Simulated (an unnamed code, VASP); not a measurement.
**Two plane-wave programs on Ca**

File POSCAR:

```
Ca
1.0
   -2.1895745903      2.1895745903      2.1895745903
    2.1895745903     -2.1895745903      2.1895745903
    2.1895745903      2.1895745903     -2.1895745903
Ca
1
Direct
    0.0000000000      0.0000000000      0.0000000000
```

Contents of INCAR.step1:

```
PREC = Accurate ; ENCUT = 520
ISMEAR = 0 ; SIGMA = 0.1
LREAL = False ; LASPH = True
NELM = 100 ; NBANDS = 11
GGA = PE ; ALGO = Normal
EDIFF = 1E-4 ; LWAVE = True
LCHARG = False
```

Contents of INCAR.step2:

```
PREC = Accurate ; ENCUT = 520
EDIFF = 1E-6 ; ISMEAR = 0
SIGMA = 0.1 ; LREAL = False
LASPH = True ; NELM = 100
ALGO = Normal ; ISIF = 2
LWAVE = False ; LCHARG = False
METAGGA = R2SCAN ; LMIXTAU = True
NBANDS = 11 ; ISTART = 1
```

Contents of KPOINTS:

```
regular mesh
0
Gamma
  14 14 14
```

Input for the unnamed code:

```yaml
crystal:
  lattice:
    - [-2.1895745903, 2.1895745903, 2.1895745903]
    - [2.1895745903, -2.1895745903, 2.1895745903]
    - [2.1895745903, 2.1895745903, -2.1895745903]
  atoms:
    - { symbol: Ca, position: [0.0, 0.0, 0.0] }
basis:
  ecutwfc: 500
kpoints:
  mp_grid: { grid: [14, 14, 14] }
hamiltonian:
  xc: r2scan
scf:
  occupations: { method: gaussian, width: 0.1 }
output:
  forces: true
  stress: true
  eigenvalues: true
```

Alike in both runs: task single point; functional r2SCAN; k mesh 14 × 14 × 14; occupations gaussian, width 0.1 eV; no spin polarisation.

|  | VASP | unnamed code |
| --- | --- | --- |
| version | VASP 6.6.1 | unnamed code |
| potentials or method | VASP PAW PBE potentials, release 64 (Ca_sv) | scalar-relativistic, plane waves, PAW |
| plane-wave cutoff (eV) | 520 | 500 |
| valence electrons in the cell | 10 | 10 |

|  | VASP | unnamed code | unnamed code less VASP |
| --- | --- | --- | --- |
| gap on the k mesh at the Fermi level (eV) | none | none | - |
| pressure (GPa) | 0.6 | 0.6 | -0.07 |

VASP's potentials were made for PBE, not for r2SCAN. A gap of «none» marks a metal or a gap that the smearing closes. With one functional, cell and mesh, what is left measures potentials, basis and numerics.

Run times:

|  | unnamed code | VASP |
| --- | --- | --- |
| wall time | 5.7 s | not given |
| run on | 1 thread | 1 core |
| processor | not recorded | virtual AMD Turin |
| launch command | `dft run input.yaml --threads 1 --pin off --max-ram 2560MiB --backend cpu --events-out ev --progress --plain --runs-dir out` | `mpirun -np 1 vasp_std > vasp.out` |

Each run was timed once on a shared host, so it is rough. A time includes anything else that the run computed. The unnamed code was a development build. These times show the scale of the cost.
